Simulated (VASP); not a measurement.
A run of VASP 6.6.1 is set up as follows.

File INCAR:

```
SYSTEM = CoO
ALGO = Normal ; EDIFF = 1E-7
EDIFFG = -0.05 ; ENCUT = 600
GGA = PE ; GGA_COMPAT = .False.
IBRION = 2 ; ISIF = 3
ISMEAR = 0 ; LASPH = .True.
LCHARG = .False. ; LREAL = .False.
LWAVE = .False. ; NELM = 120
NELMIN = 4 ; NSW = 100
PREC = Accurate ; SIGMA = 0.1
```

Contents of KPOINTS:

```
k-points
0
Gamma
  8 8 8
  0 0 0
```

The input POSCAR:

```
CoO
1.0
    0.0000000000      2.1315000000      2.1315000000
    2.1315000000      0.0000000000      2.1315000000
    2.1315000000      2.1315000000      0.0000000000
Co O
1 1
Direct
    0.0000000000      0.0000000000      0.0000000000
    0.5000000000      0.5000000000      0.5000000000
```

Potentials or basis: VASP PAW PBE potentials, release 64 (Co, O).

Launch:

```bash
$ cat potpaw_PBE.64/Co/POTCAR potpaw_PBE.64/O/POTCAR > POTCAR
$ mpirun -np 1 vasp_std > vasp.out
```

Task: Predict the space group after relaxing (to 0.1 Å).

Result: Fm-3m (No. 225).

Task: Estimate the relaxed cell.

Result: a = 2.899 Å, b = 2.899 Å, c = 2.899 Å, α = 60.00°, β = 60.00°, γ = 60.00°.

Task: What does it give for the relaxed volume?

Result: 8.62 Å³/atom.

The path:
```csv
step,energy change (eV),largest force (eV/Å),pressure (GPa),volume (Å³)
1,0.0000,0.0000,-20.28,19.37
2,-0.0957,0.0000,17.50,16.13
3,-0.1517,0.0000,-0.14,17.23
```

Caveat: an odd number of electrons without spin polarisation forces a metal; a magnetic or distorted state may lie lower; the run has no spin polarisation; semilocal functionals often make such compounds metallic where correlation or magnetic order opens a gap, which also shifts bond lengths. Spin polarisation is off, so any magnetic state and its effect on volume and gap are missing.

The PBE cell relaxation behind this (2 atoms in its input) needed 17 s (wall time) on one MPI rank of Intel Xeon 8481C. The host was shared, so the time is rough.
